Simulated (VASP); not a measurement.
# Ag (I4/mmm) in VASP: further runs

The runs below take Ag through single point, with PBE.

Program: VASP 6.6.1. These are calculated values, not measurements. Logs are shortened: lines on timing, memory, paths and dates and some standing lists are left out, and cuts for length are marked.

## Step 1: The cell of the first run

It takes space group I4/mmm (No. 139, tetragonal). The conventional cell has a = 2.745 Å, b = 2.745 Å, c = 4.291 Å, α = 90.00°, β = 90.00°, γ = 90.00°. Within 3.6 Å of Ag (site symmetry 4/mmm) lie 12 Ag at 2.74 to 2.89 Å.

## Step 2: Single point, PBE (strain -0.050 along x and y, +0.050 along z)

INCAR

```
PREC = Accurate ; ENCUT = 520
EDIFF = 1E-7 ; ISMEAR = 0
SIGMA = 0.15 ; LREAL = F
LASPH = T ; NELM = 80
ALGO = Fast ; ISIF = 2
LWAVE = F ; LCHARG = T
GGA = PE ; LELF = T
LVHAR = T ; NBANDS = 12
```

KPOINTS

```
Automatic mesh
0
Gamma
  20 20 20
```

POSCAR

```
Ag
1.0
    0.0000000000      1.9409450000      2.1452550000
    1.9409450000      0.0000000000      2.1452550000
    1.9409450000      1.9409450000      0.0000000000
Ag
1
Direct
    0.0000000000      0.0000000000      0.0000000000
```

Potentials or basis: VASP PAW PBE potentials, release 64 (Ag).

On the command line:

```bash
cat potpaw_PBE.64/Ag/POTCAR > POTCAR
mpirun -np 1 vasp_std > vasp.out
```

OUTCAR:

```text
PREC = Accurate
   ENCUT = 520
   EDIFF = 1E-7
   ISMEAR = 0
   LREAL = F
   LASPH = T
   NELM = 80
   ISIF = 2
   GGA = PE

 ion  position               nearest neighbor table
   1  0.000  0.000  0.000-

  LATTYP: Found a body centered tetragonal cell.
 ALAT       =     2.7449107428
 C/A-ratio  =     1.5630781479

  Lattice vectors:

 A1 = (  -1.9409450000,   0.0000000000,   2.1452550000)
 A2 = (   1.9409450000,   0.0000000000,   2.1452550000)
 A3 = (   0.0000000000,   1.9409450000,  -2.1452550000)

Analysis of symmetry for initial positions (statically):
=====================================================================
 Subroutine PRICEL returns:
 Original cell was already a primitive cell.

 Routine SETGRP: Setting up the symmetry group for a
 body centered tetragonal supercell.

 Subroutine GETGRP returns: Found 16 space group operations
 (whereof 16 operations were pure point group operations)
 out of a pool of 16 trial point group operations.

The static configuration has the point symmetry D_4h.

Analysis of symmetry for dynamics (positions and initial velocities):
=====================================================================
 Subroutine PRICEL returns:
 Original cell was already a primitive cell.

 Routine SETGRP: Setting up the symmetry group for a
 body centered tetragonal supercell.

 Subroutine GETGRP returns: Found 16 space group operations
 (whereof 16 operations were pure point group operations)
 out of a pool of 16 trial point group operations.

The dynamic configuration has the point symmetry D_4h.

 Subroutine INISYM returns: Found 16 space group operations
 (whereof 16 operations are pure point group operations),
 and found     1 'primitive' translations

----------------------------------------------------------------------------------------

                                     Primitive cell

  volume of cell :      16.1635

  direct lattice vectors                    reciprocal lattice vectors
     0.000000000  1.940945000  2.145255000    -0.257606475  0.257606475  0.233072525
     1.940945000  0.000000000  2.145255000     0.257606475 -0.257606475  0.233072525
     1.940945000  1.940945000  0.000000000     0.257606475  0.257606475 -0.233072525

  length of vectors
     2.892989199  2.892989199  2.744910743     0.432486987  0.432486987  0.432486987

  position of ions in fractional coordinates (direct lattice)
     0.000000000  0.000000000  0.000000000

  ion indices of the primitive-cell ions
   primitive index   ion index
                 1           1

----------------------------------------------------------------------------------------

 KPOINTS: Automatic mesh

Automatic generation of k-mesh.
 Grid dimensions read from file:
 generate k-points for:   20   20   20

 Generating k-lattice:

  Cartesian coordinates                     Fractional coordinates (reciprocal lattice)
    -0.012880324  0.012880324  0.011653626     0.050000000  0.000000000  0.000000000
     0.012880324 -0.012880324  0.011653626     0.000000000  0.050000000  0.000000000
     0.012880324  0.012880324 -0.011653626    -0.000000000 -0.000000000  0.050000000

  Length of vectors
     0.021624349  0.021624349  0.021624349

  Shift w.r.t. Gamma in fractional coordinates (k-lattice)
     0.000000000  0.000000000  0.000000000

 Subroutine IBZKPT returns following result:
 ===========================================

 Found    641 irreducible k-points:

 Following reciprocal coordinates:
            Coordinates               Weight
  0.000000  0.000000  0.000000      1.000000
  0.050000  0.000000  0.000000      8.000000
  0.100000  0.000000  0.000000      8.000000
  0.150000  0.000000  0.000000      8.000000
  0.200000  0.000000  0.000000      8.000000
  0.250000  0.000000  0.000000      8.000000
[... 16 lines left out ...]
 -0.400000  0.050000  0.000000      8.000000
 -0.350000  0.050000  0.000000      8.000000
 [... further k-points ...]
   k-points           NKPTS =    641   k-points in BZ     NKDIM =    641   number of bands    NBANDS=     12
   number of dos      NEDOS =    301   number of ions     NIONS =      1
   total plane-waves  NPLWV =  11520
   dimension x,y,z NGX =    24 NGY =   24 NGZ =   20
   dimension x,y,z NGXF=    48 NGYF=   48 NGZF=   40
   ions per type =               1
   NGX,Y,Z   is equivalent  to a cutoff of  13.79, 13.79, 12.11 a.u.
   NGXF,Y,Z  is equivalent  to a cutoff of  27.58, 27.58, 24.23 a.u.
 SYSTEM =  unknown system
   PREC   = accura    normal or accurate (medium, high low for compatibility)
   ISTART =      0    job   : 0-new  1-cont  2-samecut
   ICHARG =      2    charge: 1-file 2-atom 10-const
   ISPIN  =      1    spin polarized calculation?
   LNONCOLLINEAR =      F non collinear calculations
   LSORBIT =      F    spin-orbit coupling
   LASPH  =      T    aspherical Exc in radial PAW
   ENCUT  =  520.0 eV  38.22 Ry    6.18 a.u.   5.38  5.38  5.10*2*pi/ulx,y,z
   NELM   =     80;   NELMIN=  2; NELMDL= -5     # of ELM steps
   EDIFF  = 0.1E-06   stopping-criterion for ELM
   LREAL  =      F    real-space projection
   EDIFFG = 0.1E-05   stopping-criterion for IOM
   NSW    =      0    number of steps for IOM
   IBRION =     -1    ionic relax: 0-MD 1-quasi-New 2-CG
   NFREE  =      0    steps in history (QN), initial steepest desc. (CG)
   ISIF   =      2    stress and relaxation
   ISYM   =      2    0-nonsym 1-usesym 2-fastsym
   POTIM  = 0.5000    time-step for ionic-motion
   TEBEG  =    0.0;   TEEND  =   0.0 temperature during run
   PSTRESS=    0.0 pullay stress
   NELECT =      11.0000    total number of electrons
   NUPDOWN=      -1.0000    fix difference up-down
   EMIN   =  10.00;   EMAX   =-10.00  energy-range for DOS
   EFERMI =   0.00;   METHOD = LEGACY
   ISMEAR =     0;   SIGMA  =   0.15  broadening in eV -4-tet -1-fermi 0-gaus
   EFERMI_NEDOS =   21; number of points for ismear=-14 and -15
   IALGO  =     68    algorithm
   IMIX   =      4    mixing-type and parameters
     AMIX     =   0.40;   BMIX     =  1.00
     AMIX_MAG =   1.60;   BMIX_MAG =  1.00
  volume/ion in A,a.u.               =      16.16       109.08
  Fermi-wavevector in a.u.,A,eV,Ry     =   1.439994  2.721194 28.212795  2.073582
  Thomas-Fermi vector in A             =   2.558787
   LORBIT       =      0    0 simple, 1 ext, 2 COOP (PROOUT), +10 PAW based schemes
   GGA     = PE    functional components
   LHFCALC =     F    Hartree Fock is set to
   AEXX    =    0.0000 exact exchange contribution
   IVDW    =     0    specifies the selected vdW correction
   LEPSILON=     F    determine dielectric tensor
   LRPA    =     F    only Hartree local field effects (RPA)
 non-spin polarized calculation
 RMM-DIIS sequential band-by-band and
 Gauss-broadening in eV      SIGMA  =   0.15
  energy-cutoff  :      520.00
  volume of cell :       16.16
 maximum number of plane-waves:       453
 NGX is ok and might be reduce to    24

 number of electron      11.0000001 magnetization

 Free energy of the ion-electron system (eV)
  ---------------------------------------------------
  ext. energy  EPLUGINS =         0.00000000
  ---------------------------------------------------
  free energy    TOTEN  =        -2.64556065 eV

  energy without entropy =       -2.64284344  energy(sigma->0) =       -2.64420204

 E-fermi :   9.2584     XC(G=0): -12.5306

 val. band max:        9.2573438834   @ k =   0.5000   0.3500   0.0500
 cond. band min:       9.2650919293   @ k =  -0.2000   0.3000   0.1000
 fundamental gap:      0.0077480460
 Fermi energy:         9.2583808825

 k-point     1 :       0.0000    0.0000    0.0000
  band No.  band energies     occupation
      1       1.0291      2.00000
      2       3.7203      2.00000
      3       4.4523      2.00000
      4       4.4523      2.00000
      5       4.9102      2.00000
      6       5.6678      2.00000
      7      25.4803      0.00000
      8      28.1895      0.00000
      9      29.7520      0.00000
     10      29.7520      0.00000
     11      34.1116      0.00000
     12      35.3383      0.00000

 k-point     2 :       0.0500    0.0000    0.0000
  band No.  band energies     occupation
      1       1.1115      2.00000
      2       3.7381      2.00000
      3       4.4365      2.00000
      4       4.4748      2.00000
      5       4.9099      2.00000
      6       5.6504      2.00000
      7      25.5094      0.00000
      8      28.0199      0.00000
      9      29.2627      0.00000
     10      29.7980      0.00000
     11      34.1399      0.00000
     12      35.0628      0.00000

 k-point     3 :       0.1000    0.0000    0.0000
  band No.  band energies     occupation
      1       1.3513      2.00000
      2       3.7851      2.00000
      3       4.3925      2.00000
      4       4.5374      2.00000
      5       4.9231      2.00000
      6       5.6042      2.00000
      7      25.4465      0.00000
      8      27.1210      0.00000
      9      28.9471      0.00000
     10      29.9198      0.00000
     11      32.9879      0.00000
     12      35.2404      0.00000
[... 286 lines left out ...]
 k-point    23 :      -0.4000    0.0500    0.0000
  band No.  band energies     occupation
      1       2.5453      2.00000
      2       3.8756      2.00000
      3       4.5370      2.00000
      4       5.9164      2.00000
      5       5.9698      2.00000
      6       7.9131      2.00000
      7      14.5905      0.00000
      8      23.7425      0.00000
      9      27.2118      0.00000
     10      29.4360      0.00000
     11      31.9170      0.00000
     12      33.9312      0.00000

 k-point    24 :      -0.3500    0.0500    0.0000
  band No.  band energies     occupation
      1       2.6070      2.00000
      2       3.9333      2.00000
      3       4.5942      2.00000
      4       5.6532      2.00000
      5       5.7664      2.00000
      6       6.9365      2.00000
      7      16.2467      0.00000
      8      24.0581      0.00000
      9      27.5822      0.00000
     10      30.1254      0.00000
     11      31.8766      0.00000
     12      33.8047      0.00000

 [... further k-points ...]

------------------------ aborting loop because EDIFF is reached ----------------------------------------

  FORCE on cell =-STRESS in cart. coord.  units (eV):
  Direction    XX          YY          ZZ          XY          YZ          ZX
  --------------------------------------------------------------------------------------
  -------------------------------------------------------------------------------------
  Total        1.4638900      1.4638900      0.7942495      0.0000000      0.0000000     -0.0000000
  in kB      145.1054286    145.1054286     78.7285312      0.0000000      0.0000000     -0.0000000
  external PRESSURE =     122.9797961 kB  Pullay stress =       0.0000000 kB

 VOLUME and BASIS-vectors are now :
 -----------------------------------------------------------------------------
  energy-cutoff  :      520.00
  volume of cell :       16.16
      direct lattice vectors                 reciprocal lattice vectors
     0.000000000  1.940945000  2.145255000    -0.257606475  0.257606475  0.233072525
     1.940945000  0.000000000  2.145255000     0.257606475 -0.257606475  0.233072525
     1.940945000  1.940945000  0.000000000     0.257606475  0.257606475 -0.233072525

 POSITION                                       TOTAL-FORCE (eV/Angst)
 -----------------------------------------------------------------------------------
      0.00000      0.00000      0.00000         0.000000     -0.000000      0.000000
 -----------------------------------------------------------------------------------
    total drift:                               -0.000000      0.000000     -0.000000

  FREE ENERGIE OF THE ION-ELECTRON SYSTEM (eV)
  ---------------------------------------------------
  free  energy   TOTEN  =        -2.6455606509 eV

  energy  without entropy=       -2.6428434360  energy(sigma->0) =       -2.64420204
```

Wall time 1.8 min (1 thread of Intel Xeon Platinum 8375C at 2.90GHz (Ice Lake), shared host); peak memory 0.23 GiB.

Results:

```
Free energy            : -2.6456 eV
Pressure               : 12.3 GPa
Band gap on the k mesh : zero (an odd number of electrons rules out a gap without spin polarisation)
```

Caveat: the cell differs from its parent crystal (strain -0.050 along x and y, +0.050 along z); the stress differs along the axes, from 8 to 15 GPa.

## Step 3: Single point, PBE (strain +0.000 along x and y, -0.050 along z)

INCAR

```
PREC = Accurate
ENCUT = 520
EDIFF = 1E-6
ISMEAR = 0
SIGMA = 0.15
LREAL = False
LASPH = True
NELM = 100
ALGO = Fast
ISIF = 2
LWAVE = False
LCHARG = True
GGA = PE
LELF = True
LVHAR = True
NBANDS = 12
```

KPOINTS

```
regular mesh
0
Gamma
  20 20 20
```

POSCAR

```
Ag
1.0
    0.0000000000      2.0431000000      1.9409450000
    2.0431000000      0.0000000000      1.9409450000
    2.0431000000      2.0431000000      0.0000000000
Ag
1
Direct
    0.0000000000      0.0000000000      0.0000000000
```

Potentials or basis: VASP PAW PBE potentials, release 64 (Ag).

On the command line:

```bash
cat potpaw_PBE.64/Ag/POTCAR > POTCAR
mpirun -np 1 vasp_std > vasp.out
```

OUTCAR:

```text
PREC = Accurate
   ENCUT = 520
   EDIFF = 1E-6
   ISMEAR = 0
   LREAL = False
   LASPH = True
   NELM = 100
   ISIF = 2
   GGA = PE

 ion  position               nearest neighbor table
   1  0.000  0.000  0.000-

  LATTYP: Found a body centered tetragonal cell.
 ALAT       =     2.8893797293
 C/A-ratio  =     1.3435028843

  Lattice vectors:

 A1 = (   0.0000000000,  -2.0431000000,  -1.9409450000)
 A2 = (   0.0000000000,   2.0431000000,  -1.9409450000)
 A3 = (   2.0431000000,   0.0000000000,   1.9409450000)

Analysis of symmetry for initial positions (statically):
=====================================================================
 Subroutine PRICEL returns:
 Original cell was already a primitive cell.

 Routine SETGRP: Setting up the symmetry group for a
 body centered tetragonal supercell.

 Subroutine GETGRP returns: Found 16 space group operations
 (whereof 16 operations were pure point group operations)
 out of a pool of 16 trial point group operations.

The static configuration has the point symmetry D_4h.

Analysis of symmetry for dynamics (positions and initial velocities):
=====================================================================
 Subroutine PRICEL returns:
 Original cell was already a primitive cell.

 Routine SETGRP: Setting up the symmetry group for a
 body centered tetragonal supercell.

 Subroutine GETGRP returns: Found 16 space group operations
 (whereof 16 operations were pure point group operations)
 out of a pool of 16 trial point group operations.

The dynamic configuration has the point symmetry D_4h.

 Subroutine INISYM returns: Found 16 space group operations
 (whereof 16 operations are pure point group operations),
 and found     1 'primitive' translations

----------------------------------------------------------------------------------------

[... 116 lines left out ...]
   LHFCALC =     F    Hartree Fock is set to
   AEXX    =    0.0000 exact exchange contribution
   IVDW    =     0    specifies the selected vdW correction
   LEPSILON=     F    determine dielectric tensor
   LRPA    =     F    only Hartree local field effects (RPA)
 non-spin polarized calculation
 RMM-DIIS sequential band-by-band and
 Gauss-broadening in eV      SIGMA  =   0.15
  energy-cutoff  :      520.00
  volume of cell :       16.20
 maximum number of plane-waves:       453
 NGX is ok and might be reduce to    24

 number of electron      11.0000003 magnetization

 Free energy of the ion-electron system (eV)
  ---------------------------------------------------
  ext. energy  EPLUGINS =         0.00000000
  ---------------------------------------------------
  free energy    TOTEN  =        -2.66525289 eV

  energy without entropy =       -2.66287154  energy(sigma->0) =       -2.66406222

 E-fermi :   9.1882     XC(G=0): -12.5164

 val. band max:        9.1859209360   @ k =   0.5000   0.0000   0.1000
 cond. band min:       9.2016427858   @ k =  -0.1500   0.3500   0.2500
 fundamental gap:      0.0157218498
 Fermi energy:         9.1882126093

 k-point     1 :       0.0000    0.0000    0.0000
  band No.  band energies     occupation
      1       1.0090      2.00000
      2       4.0572      2.00000
      3       4.0572      2.00000
      4       4.3875      2.00000
      5       5.1069      2.00000
      6       5.4564      2.00000
      7      25.3265      0.00000
      8      28.8971      0.00000
      9      28.8971      0.00000
     10      29.7276      0.00000
     11      34.1057      0.00000
     12      35.1713      0.00000
[... 331 lines left out ...]
 k-point    24 :      -0.3500    0.0500    0.0000
  band No.  band energies     occupation
      1       2.5850      2.00000
      2       4.1043      2.00000
      3       4.3723      2.00000
      4       5.5826      2.00000
      5       5.8043      2.00000
      6       6.6956      2.00000
      7      16.3943      0.00000
      8      25.0140      0.00000
      9      27.6150      0.00000
     10      28.3910      0.00000
     11      32.0276      0.00000
     12      32.8103      0.00000

 [... further k-points ...]

------------------------ aborting loop because EDIFF is reached ----------------------------------------

  FORCE on cell =-STRESS in cart. coord.  units (eV):
  Direction    XX          YY          ZZ          XY          YZ          ZX
  --------------------------------------------------------------------------------------
  -------------------------------------------------------------------------------------
  Total        1.0927943      1.0927943      1.3042240      0.0000000      0.0000000      0.0000000
  in kB      108.0504364    108.0504364    128.9556244      0.0000000      0.0000000      0.0000000
  external PRESSURE =     115.0188324 kB  Pullay stress =       0.0000000 kB

 VOLUME and BASIS-vectors are now :
 -----------------------------------------------------------------------------
  energy-cutoff  :      520.00
  volume of cell :       16.20
      direct lattice vectors                 reciprocal lattice vectors
     0.000000000  2.043100000  1.940945000    -0.244726151  0.244726151  0.257606475
     2.043100000  0.000000000  1.940945000     0.244726151 -0.244726151  0.257606475
     2.043100000  2.043100000  0.000000000     0.244726151  0.244726151 -0.257606475

 POSITION                                       TOTAL-FORCE (eV/Angst)
 -----------------------------------------------------------------------------------
      0.00000      0.00000      0.00000        -0.000000     -0.000000     -0.000000
 -----------------------------------------------------------------------------------
    total drift:                                0.000000      0.000000     -0.000000

  FREE ENERGIE OF THE ION-ELECTRON SYSTEM (eV)
  ---------------------------------------------------
  free  energy   TOTEN  =        -2.6652528942 eV

  energy  without entropy=       -2.6628715358  energy(sigma->0) =       -2.66406222
```

stdout:

```text
POSCAR found type information on POSCAR Ag
 POSCAR found :  1 types and       1 ions
 scaLAPACK will be used
 LDA part: xc-table for (Slater+PW92), standard interpolation
 POSCAR, INCAR and KPOINTS ok, starting setup
 FFT: planning ... GRIDC
 FFT: planning ... GRID_SOFT
 FFT: planning ... GRID
 WAVECAR not read
 entering main loop
```

Wall time 2.3 min (1 thread of Intel Xeon Platinum 8375C at 2.90GHz (Ice Lake), shared host); peak memory 0.24 GiB.

Results:

* Free energy: -2.6653 eV
* Pressure: 11.5 GPa
* Band gap on the k mesh: zero (an odd number of electrons rules out a gap without spin polarisation)

Levels at points of the mesh, in eV from the Fermi level:
| k point | band 2 | band 3 | band 4 | band 5 | band 6 | band 7 | band 8 | band 9 | band 10 | band 11 |
| --- | --- | --- | --- | --- | --- | --- | --- | --- | --- | --- |
| (0.00, 0.00, 0.00) | -5.13 | -5.13 | -4.80 | -4.08 | -3.73 | 16.14 | 19.71 | 19.71 | 20.54 | 24.92 |
| (0.50, 0.00, 0.00) | -5.22 | -4.88 | -3.11 | -2.95 | -0.56 | 3.88 | 15.21 | 17.79 | 19.14 | 23.05 |
| (0.50, 0.50, 0.00) | -6.66 | -3.06 | -2.78 | -2.78 | 2.17 | 8.01 | 10.28 | 10.28 | 17.19 | 17.28 |
| (0.50, 0.00, 0.50) | -6.65 | -3.07 | -2.94 | -2.69 | 1.23 | 6.69 | 11.17 | 11.30 | 18.09 | 18.26 |

Caveat: the cell differs from its parent crystal (strain +0.000 along x and y, -0.050 along z); the cell stands under pressure.
